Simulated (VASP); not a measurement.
Set up this calculation in VASP 6.6.1, as the native input.

```yaml
Task: single point
Functional: PBE
Dispersion: D3(BJ)
Potentials_or_basis: VASP PAW PBE potentials, release 64 (C, N, H)
Cutoff: 520 eV
k_mesh: 1 × 1 × 1
Occupations: fermi-dirac, width 0.05 eV
Spin: no spin polarisation
Dipole_correction: no
Further_INCAR_settings: LREAL = Auto; ALGO = Normal; EDIFF = 1e-06; NBANDS = 72
```

The structure of H3C2N lies in POSCAR:

```
H3C2N
1.0
    8.0517480000      0.0000000000      0.0000000000
    0.0000000000      8.0517480000      0.0000000000
    0.0000000000      0.0000000000      8.0517480000
C N H
12 6 18
Direct
    0.7949578154      0.7330333736      0.2972149650
    0.6322602247      0.6507282642      0.3057472738
    0.1817245150      0.0834104594      0.8995189616
    0.2683019886      0.0043841412      1.0365575276
    0.6346944788      0.3956656368      0.9147454689
    0.8018879876      0.3930202485      0.9821469822
    0.0551060465      0.1831651959      0.4358308283
    0.1952246891      0.2641289817      0.5183594916
    0.6089609362      0.1279846314      0.3514143761
    0.5991990807      0.0472319799      0.5126712858
    0.2759400816      0.6563171128      0.7991432419
    0.1188810181      0.7293447336      0.7354924670
    0.5123111155      0.5682492795      0.3090757436
    0.3325613271     -0.0767783592      1.1380261777
    0.9389265536      0.3814823812      1.0220886198
    0.3053498445      0.3274941044      0.5918838990
    0.6005279847     -0.0048312491      0.6451021567
   -0.0110410808      0.7681437621      0.6841371588
    0.8344275057      0.7740679415      0.4210390092
    0.8890491853      0.6529017053      0.2442575202
    0.8051419394      0.8403268458      0.2172074933
    0.1737510911      0.2216040542      0.9085232176
    0.2611606821      0.0458533973      0.7905115759
    0.0622100940      0.0295960579      0.8785173108
    0.5444656241      0.3907350305      1.0225357276
    0.6235416210      0.5259727453      0.8682089901
    0.6215420552      0.3029031708      0.8132023009
    0.0389729038      0.2292669865      0.3116093549
    0.0825535027      0.0459279153      0.4273357785
   -0.0508709413      0.2037445782      0.5143106814
    0.5202845395      0.2306455691      0.3703046842
    0.7380384980      0.1636290654      0.3268607016
    0.5640514333      0.0553171808      0.2453504506
    0.2371162138      0.5677773323      0.8894217752
    0.3295557685      0.5897725562      0.6939983715
    0.3692365931      0.7461982168      0.8392214958
```

The input as run:

INCAR

```
PREC = Accurate
ENCUT = 520
EDIFF = 1E-6
ISMEAR = -1
SIGMA = 0.05
LREAL = Auto
LASPH = T
NELM = 120
ALGO = Normal
ISIF = 2
LWAVE = F
LCHARG = F
GGA = PE
IVDW = 12
NBANDS = 72
GGA_COMPAT = F
```

KPOINTS

```
Automatic mesh
0
Gamma
  1 1 1
```

Potentials or basis: VASP PAW PBE potentials, release 64 (C, N, H).

Launch:

```console
$ cat potpaw_PBE.64/C/POTCAR potpaw_PBE.64/N/POTCAR potpaw_PBE.64/H/POTCAR > POTCAR
$ mpirun -np 1 vasp_gam > vasp.out
```

It gave:

```json
{
 "Pressure": "-0.2 GPa",
 "Largest force": "2.595 eV/Å",
 "Band gap on the k mesh": "6.31 eV",
 "Dispersion energy per atom": "-0.044 eV"
}
```

Caveat: the k points lie up to 0.78 Å⁻¹ apart.

Run time: 66 s on 1 thread of Intel Xeon 8481C, with other jobs on the host, peak memory 0.47 GiB.
